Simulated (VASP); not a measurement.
# As (P6_3/mmc) in VASP: single point with PBEsol

Aim: the single point of As with PBEsol.

All numbers are computed with VASP 6.6.1; they aren't measurements. Logs are shortened: lines on timing, memory, paths and dates and some standing lists are left out, and cuts for length are marked.

**1. The cell of the first run**

Symmetry: P6_3/mmc, No. 194, hexagonal system. The conventional cell has a = 3.130 Å, b = 3.130 Å, c = 5.081 Å, α = 90.00°, β = 90.00°, γ = 120.00°. As (site symmetry -6m2) has 12 As at 3.12 to 3.13 Å within 4.1 Å.

This isn't the form of As at room conditions, which is rhombohedral.

**2. Single point, PBEsol**

Input file INCAR:

```
SYSTEM = As
ALGO     = Normal         ! electronic algorithm
EDIFF    = 1E-6           ! SCF threshold, eV
ENCUT    = 500            ! plane-wave cutoff, eV
GGA      = PS             ! functional
GGA_COMPAT= .FALSE.      
ISIF     = 2              ! what is computed and relaxed
ISMEAR   = 0              ! smearing method
LASPH    = .TRUE.         ! aspherical terms in the spheres
LCHARG   = .FALSE.        ! write CHGCAR
LREAL    = .FALSE.        ! projectors in reciprocal space
LWAVE    = .FALSE.        ! write WAVECAR
NBANDS   = 12             ! bands
NELM     = 120            ! most SCF steps
PREC     = Accurate       ! precision mode
SIGMA    = 0.1            ! smearing width, eV
```

Input file KPOINTS:

```
k-points
0
G
  6 6 4
  0 0 0
```

Input file POSCAR:

```
As
1.0
    3.1304444090      0.0000000000      0.0000000000
   -1.5652222045      2.7110443833      0.0000000000
    0.0000000000      0.0000000000      5.0808770626
As
2
Direct
    0.3333333333      0.6666666667      0.2500000000
    0.6666666667      0.3333333333      0.7500000000
```

Potentials or basis: VASP PAW PBE potentials, release 64 (As).

Started as:

```
cat potpaw_PBE.64/As/POTCAR > POTCAR
mpirun -np 1 vasp_std > vasp.out
```

OUTCAR:

```text
SYSTEM = As
   EDIFF = 1E-6
   ENCUT = 500
   GGA = PS
   ISIF = 2
   ISMEAR = 0
   LASPH = .TRUE.
   LREAL = .FALSE.
   NELM = 120
   PREC = Accurate

 ion  position               nearest neighbor table
   1  0.333  0.667  0.250-
   2  0.667  0.333  0.750-

  LATTYP: Found a hexagonal cell.
 ALAT       =     3.1304444090
 C/A-ratio  =     1.6230529595

  Lattice vectors:

 A1 = (   3.1304444090,   0.0000000000,   0.0000000000)
 A2 = (  -1.5652222045,   2.7110443833,   0.0000000000)
 A3 = (   0.0000000000,   0.0000000000,   5.0808770626)

Analysis of symmetry for initial positions (statically):
=====================================================================
 Subroutine PRICEL returns:
 Original cell was already a primitive cell.

 Routine SETGRP: Setting up the symmetry group for a
 hexagonal supercell.

 Subroutine GETGRP returns: Found 24 space group operations
 (whereof 12 operations were pure point group operations)
 out of a pool of 24 trial point group operations.

The static configuration has the point symmetry D_3d.
 The point group associated with its full space group is D_6h.

Analysis of symmetry for dynamics (positions and initial velocities):
=====================================================================
 Subroutine PRICEL returns:
 Original cell was already a primitive cell.

 Routine SETGRP: Setting up the symmetry group for a
 hexagonal supercell.

 Subroutine GETGRP returns: Found 24 space group operations
 (whereof 12 operations were pure point group operations)
 out of a pool of 24 trial point group operations.

The dynamic configuration has the point symmetry D_3d.
 The point group associated with its full space group is D_6h.

 Subroutine INISYM returns: Found 24 space group operations
 (whereof 12 operations are pure point group operations),
 and found     1 'primitive' translations

----------------------------------------------------------------------------------------

                                     Primitive cell

  volume of cell :      43.1203

  direct lattice vectors                    reciprocal lattice vectors
     3.130444409  0.000000000  0.000000000     0.319443462  0.184430769  0.000000000
    -1.565222204  2.711044383  0.000000000     0.000000000  0.368861538  0.000000000
     0.000000000  0.000000000  5.080877063     0.000000000  0.000000000  0.196816413

  length of vectors
     3.130444409  3.130444409  5.080877063     0.368861538  0.368861538  0.196816413

  position of ions in fractional coordinates (direct lattice)
     0.333333333  0.666666667  0.250000000
     0.666666667  0.333333333  0.750000000

[... 83 lines left out ...]
   NELECT =      10.0000    total number of electrons
   NUPDOWN=      -1.0000    fix difference up-down
   EMIN   =  10.00;   EMAX   =-10.00  energy-range for DOS
   EFERMI =   0.00;   METHOD = LEGACY
   ISMEAR =     0;   SIGMA  =   0.10  broadening in eV -4-tet -1-fermi 0-gaus
   EFERMI_NEDOS =   21; number of points for ismear=-14 and -15
   IALGO  =     38    algorithm
   IMIX   =      4    mixing-type and parameters
     AMIX     =   0.40;   BMIX     =  1.00
     AMIX_MAG =   1.60;   BMIX_MAG =  1.00
  volume/ion in A,a.u.               =      21.56       145.49
  Fermi-wavevector in a.u.,A,eV,Ry     =   1.005806  1.900698 13.764286  1.011647
  Thomas-Fermi vector in A             =   2.138509
   LORBIT       =      0    0 simple, 1 ext, 2 COOP (PROOUT), +10 PAW based schemes
   GGA     = PS    functional components
   LHFCALC =     F    Hartree Fock is set to
   AEXX    =    0.0000 exact exchange contribution
   IVDW    =     0    specifies the selected vdW correction
   LEPSILON=     F    determine dielectric tensor
   LRPA    =     F    only Hartree local field effects (RPA)
 non-spin polarized calculation
 Gauss-broadening in eV      SIGMA  =   0.10
  energy-cutoff  :      500.00
  volume of cell :       43.12
 maximum number of plane-waves:      1108
 NGX is ok and might be reduce to    24

 number of electron      10.0000002 magnetization

 Free energy of the ion-electron system (eV)
  ---------------------------------------------------
  ext. energy  EPLUGINS =         0.00000000
  ---------------------------------------------------
  free energy    TOTEN  =        -9.22163226 eV

  energy without entropy =       -9.21874391  energy(sigma->0) =       -9.22018809

 E-fermi :   5.1728     XC(G=0): -10.3404

 val. band max:        5.1206662394   @ k =   0.5000  -0.0000   0.0000
 cond. band min:       5.2137095241   @ k =   0.1667  -0.0000   0.0000
 fundamental gap:      0.0930432848
 Fermi energy:         5.1728424249

 k-point     1 :       0.0000    0.0000    0.0000
  band No.  band energies     occupation
      1      -9.0392      2.00000
      2      -5.3126      2.00000
      3      -0.8071      2.00000
      4       8.3725      0.00000
      5       8.3725      0.00000
      6       9.7975      0.00000
      7       9.7975      0.00000
      8      10.0574      0.00000
      9      13.6528      0.00000
     10      16.1967      0.00000
     11      16.7027      0.00000
     12      16.7027      0.00000
[... 286 lines left out ...]
 k-point    21 :       0.3333    0.3333    0.5000
  band No.  band energies     occupation
      1      -4.1558      2.00000
      2      -4.1558      2.00000
      3       0.7760      2.00000
      4       0.7760      2.00000
      5       1.8601      2.00000
      6       1.8601      2.00000
      7       7.9818      0.00000
      8       7.9818      0.00000
      9      13.8506      0.00000
     10      13.8506      0.00000
     11      14.8120      0.00000
     12      14.8120      0.00000

------------------------ aborting loop because EDIFF is reached ----------------------------------------

  FORCE on cell =-STRESS in cart. coord.  units (eV):
  Direction    XX          YY          ZZ          XY          YZ          ZX
  --------------------------------------------------------------------------------------
  -------------------------------------------------------------------------------------
  Total       -3.4225307     -3.4225307     -1.8581188      0.0000000      0.0000000      0.0000000
  in kB     -127.1676449   -127.1676449    -69.0403129      0.0000000      0.0000000      0.0000000
  external PRESSURE =    -107.7918676 kB  Pullay stress =       0.0000000 kB

 VOLUME and BASIS-vectors are now :
 -----------------------------------------------------------------------------
  energy-cutoff  :      500.00
  volume of cell :       43.12
      direct lattice vectors                 reciprocal lattice vectors
     3.130444409  0.000000000  0.000000000     0.319443462  0.184430769  0.000000000
    -1.565222204  2.711044383  0.000000000     0.000000000  0.368861538  0.000000000
     0.000000000  0.000000000  5.080877063     0.000000000  0.000000000  0.196816413

 POSITION                                       TOTAL-FORCE (eV/Angst)
 -----------------------------------------------------------------------------------
     -0.00000      1.80736      1.27022         0.000000      0.000000      0.000000
      1.56522      0.90368      3.81066        -0.000000     -0.000000      0.000000
 -----------------------------------------------------------------------------------
    total drift:                               -0.000000      0.000000      0.000000

  FREE ENERGIE OF THE ION-ELECTRON SYSTEM (eV)
  ---------------------------------------------------
  free  energy   TOTEN  =        -9.2216322649 eV

  energy  without entropy=       -9.2187439083  energy(sigma->0) =       -9.22018809
```

OSZICAR:

```text
N       E                     dE             d eps       ncg     rms          rms(c)
DAV:   1     0.242162352115E+02    0.24216E+02   -0.39045E+03   504   0.661E+02
DAV:   2    -0.800006502453E+01   -0.32216E+02   -0.30726E+02   676   0.104E+02
DAV:   3    -0.923835554269E+01   -0.12383E+01   -0.12365E+01   628   0.208E+01
DAV:   4    -0.924283701688E+01   -0.44815E-02   -0.44814E-02   560   0.147E+00
DAV:   5    -0.924284589323E+01   -0.88763E-05   -0.88759E-05   616   0.704E-02    0.223E+00
DAV:   6    -0.922781286575E+01    0.15033E-01   -0.95106E-03   552   0.471E-01    0.128E+00
DAV:   7    -0.922160052396E+01    0.62123E-02   -0.16169E-02   552   0.614E-01    0.799E-02
DAV:   8    -0.922163290982E+01   -0.32386E-04   -0.24181E-04   564   0.101E-01    0.939E-03
DAV:   9    -0.922163226494E+01    0.64489E-06   -0.87675E-07   472   0.660E-03
   1 F= -.92216323E+01 E0= -.92201881E+01  d E =-.288836E-02
```

stdout:

```text
POSCAR found type information on POSCAR As
 POSCAR found :  1 types and       2 ions
 scaLAPACK will be used
 -----------------------------------------------------------------------------
|                                                                             |
|                                                                             |
|     You enforced a specific xc type in the INCAR file but a different       |
|     I HOPE YOU KNOW WHAT YOU ARE DOING!                                     |
|                                                                             |
 -----------------------------------------------------------------------------

 LDA part: xc-table for (Slater+PW92), standard interpolation
 POSCAR, INCAR and KPOINTS ok, starting setup
 FFT: planning ... GRIDC
 FFT: planning ... GRID_SOFT
 FFT: planning ... GRID
 WAVECAR not read
 entering main loop
```

It took 6.3 s on 1 thread of Intel Xeon 8481C, shared host; peak memory 0.15 GiB.

Results:

- Free energy: -9.2216 eV
- Pressure: -10.8 GPa
- Band gap on the k mesh: zero (bands 5 and 6 overlap by 7.22 eV)

Caveat: the k points lie up to 0.39 Å⁻¹ apart, too coarse for converged energies and pressures of a metal; the PAW data sets were made with another functional, which shifts forces and pressure a little.

The gap in the log of VASP goes by the Fermi energy; the results here count the filled bands.